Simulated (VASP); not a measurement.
Wanted: the native input for a VASP 6.6.1 run.

- Task: single point
- Functional: PBE
- Potentials or basis: VASP PAW PBE potentials, release 64 (I)
- Cutoff: 520 eV
- k mesh: 9 × 9 × 9
- Occupations: gaussian, width 0.027 eV
- Spin: no spin polarisation
- Dipole correction: no
- Further INCAR settings: ALGO = Normal; EDIFF = 1e-07; NBANDS = 10

The structure of I lies in POSCAR:

```
I
1.0
    0.0000000000      2.3656004428      3.9098401324
    2.1922454667      0.0000000000      3.9098401324
    2.1922454667      2.3656004428      0.0000000000
I
1
Direct
    0.0000000000      0.0000000000      0.0000000000
```

These files were run (other wordings do the same):

INCAR

```
ALGO = Normal
EDIFF = 1E-7
ENCUT = 520
GGA = PE
ISIF = 2
ISMEAR = 0
LASPH = True
LCHARG = True
LELF = True
LREAL = False
LVHAR = True
LWAVE = False
NBANDS = 10
NELM = 80
PREC = Accurate
SIGMA = 0.027000000000000003
```

KPOINTS

```
k-points
0
Gamma
  9 9 9
```

Potentials or basis: VASP PAW PBE potentials, release 64 (I).

Launch:

```console
$ cat potpaw_PBE.64/I/POTCAR > POTCAR
$ mpirun -np 1 vasp_std > vasp.out
```

Results of the run:

```
Pressure               : 0.4 GPa
Band gap on the k mesh : zero (an odd number of electrons rules out a gap without spin polarisation)
```

Caveat: spin-orbit coupling is left out, which moves the levels of the heavy elements; an odd number of electrons without spin polarisation forces a metal; a magnetic or distorted state may lie lower.

Run time: 20 s on 1 thread of Intel(R) Xeon(R) 6975P-C (Granite Rapids), on a shared host, peak memory 0.2 GiB.
